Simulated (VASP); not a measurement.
Set up this calculation in VASP 6.6.1, as the native input.

```yaml
Task: single point
Functional: PBE
Potentials_or_basis: VASP PAW PBE potentials, release 64 (Br)
Cutoff: 500 eV
k_mesh: 8 × 8 × 11
Occupations: fermi-dirac, width 0.1 eV
Spin: no spin polarisation
Dipole_correction: no
Further_INCAR_settings: ALGO = Normal; EDIFF = 1e-06; NBANDS = 18
```

The structure of Br lies in POSCAR:

```
Br
1.0
    5.2159040300      0.0000000000      0.0000000000
   -2.6079520150      4.5171053937      0.0000000000
    0.0000000000      0.0000000000      2.4956556024
Br
3
Direct
    0.0000000000      0.0000000000      0.0000000000
    0.3333333333      0.6666666667      0.5000000000
    0.6666666667      0.3333333333      0.5000000000
```

These files were run (other wordings do the same):

INCAR

```
PREC = Accurate
ENCUT = 500
EDIFF = 1E-6
ISMEAR = -1
SIGMA = 0.1
LREAL = False
LASPH = True
NELM = 120
ALGO = Normal
ISIF = 2
LWAVE = False
LCHARG = False
GGA = PE
NBANDS = 18
GGA_COMPAT = False
```

KPOINTS

```
regular mesh
0
Gamma
  8 8 11
```

Potentials or basis: VASP PAW PBE potentials, release 64 (Br).

Launch:

```console
$ cat potpaw_PBE.64/Br/POTCAR > POTCAR
$ mpirun -np 1 vasp_std > vasp.out
```

It gave:

| Property | Result |
| --- | --- |
| Pressure | 25.0 GPa |
| Band gap on the k mesh | zero (an odd number of electrons rules out a gap without spin polarisation) |

Caveat: the cell stands under pressure; an odd number of electrons without spin polarisation forces a metal; a magnetic or distorted state may lie lower.

It took 60 s on 1 thread of Intel Xeon 8481C, with other jobs on the host, peak memory 0.19 GiB.
